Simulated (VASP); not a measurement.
**TaGeW6: single point with PBE**

TaGeW6:

```
Ta Ge W
1.0
     4.50788    0.00000    0.00000
    -2.25394    3.90394    0.00000
     0.00000    0.00000    9.99009
Ta Ge W
1 1 6
Cartesian
  0.0000 0.0000 4.9950
  0.0000 0.0000 0.0000
  0.0000 2.6026 1.4001
  0.0000 2.6026 8.5900
  2.2539 1.3013 8.5900
  2.2539 1.3013 1.4001
  0.0000 0.0000 2.5140
  0.0000 0.0000 7.4761
```

The cell was generated, and may not be a known phase.

```
Program                : VASP 6.6.1
Task                   : single point
Functional             : PBE
Potentials or basis    : VASP PAW PBE potentials, release 64 (Ta_pv, Ge_d, W_sv)
Cutoff                 : 500 eV
k mesh                 : 4 × 4 × 2
Occupations            : gaussian, width 0.2 eV
Spin                   : no spin polarisation
Dipole correction      : no
Further INCAR settings : ALGO = Normal; EDIFF = 1e-06; NBANDS = 64
```

```json
{
 "Pressure": "0.4 GPa",
 "Largest force": "0.020 eV/Å",
 "Band gap on the k mesh": "zero (an odd number of electrons rules out a gap without spin polarisation)"
}
```

Forces in eV/Å, atoms in the order of the input:
```
Ta   0.000  0.000  0.000
Ge   0.000  0.000  0.000
W    0.000  0.000  0.002
W    0.000  0.000 -0.002
W    0.000  0.000 -0.002
W    0.000  0.000  0.002
W    0.000  0.000  0.020
W    0.000  0.000 -0.020
```

Levels at points of the mesh, in eV from the Fermi level:
```
           k point  band 50  band 51  band 52  band 53  band 54  band 55  band 56  band 57  band 58  band 59
(0.00, 0.00, 0.00)    -0.82    -0.50    -0.48    -0.48    -0.44    -0.44    -0.06    -0.06     0.31     0.31
(0.50, 0.00, 0.00)    -1.18    -1.07    -1.06    -0.44    -0.38     0.34     0.58     0.82     0.85     1.15
(0.00, 0.00, 0.50)    -1.15    -0.82    -0.41    -0.34    -0.06    -0.06     0.01     0.01     0.51     0.51
(0.50, 0.00, 0.50)    -1.13    -1.13    -1.12    -0.45    -0.37     0.05     0.10     0.52     0.89     1.17
```

Run time: 2.8 min on 1 thread of Intel Xeon 8481C, on a shared host, peak memory 0.35 GiB.

Caveat: the k points lie up to 0.40 Å⁻¹ apart, too coarse for converged energies and pressures of a metal; spin-orbit coupling is left out, which moves the levels of the heavy elements.
